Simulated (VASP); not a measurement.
A run of VASP 6.6.1:

File INCAR:

```
SYSTEM = Na2Au3
  ALGO = Normal
  EDIFF = 1E-6
  ENCUT = 400
  GGA = PE
  GGA_COMPAT = .FALSE.
  ISIF = 2
  ISMEAR = 1
  LASPH = .TRUE.
  LCHARG = .FALSE.
  LREAL = .FALSE.
  LWAVE = .FALSE.
  NBANDS = 32
  NELM = 120
  PREC = Accurate
  SIGMA = 0.15
```

Contents of KPOINTS:

```
k-points
0
G
  3 3 3
  0 0 0
```

Contents of POSCAR:

```
Na2Au3
1.0
   -0.0000240000      3.9693100000      3.9695610000
    3.9695280000      0.0000290000      3.9695070000
    3.9693610000      3.9690890000      0.0001960000
Na Au
2 3
Direct
    1.0492103224      0.9657179722      0.0172089791
    0.2213064669      0.1936262696      0.2941177213
    0.6133480131      0.6532314442      0.6013147235
    0.1029034267      0.6358514268      0.6524539913
    0.6500794895      0.1484052730      0.5920488752
```

Potentials or basis: VASP PAW PBE potentials, release 64 (Na_pv, Au).

Run with:

```sh
$ cat potpaw_PBE.64/Na_pv/POTCAR potpaw_PBE.64/Au/POTCAR > POTCAR
$ mpirun -np 1 vasp_std > vasp.out
```

Hardware: 1 thread of Intel Xeon 8481C, with other jobs on the host.

Task: Estimate the wall time of this run.

Result: Wall time 71 s on 1 thread of Intel Xeon 8481C, on a shared host, peak memory 0.24 GiB. Counts: scf iterations 13, k points 14.
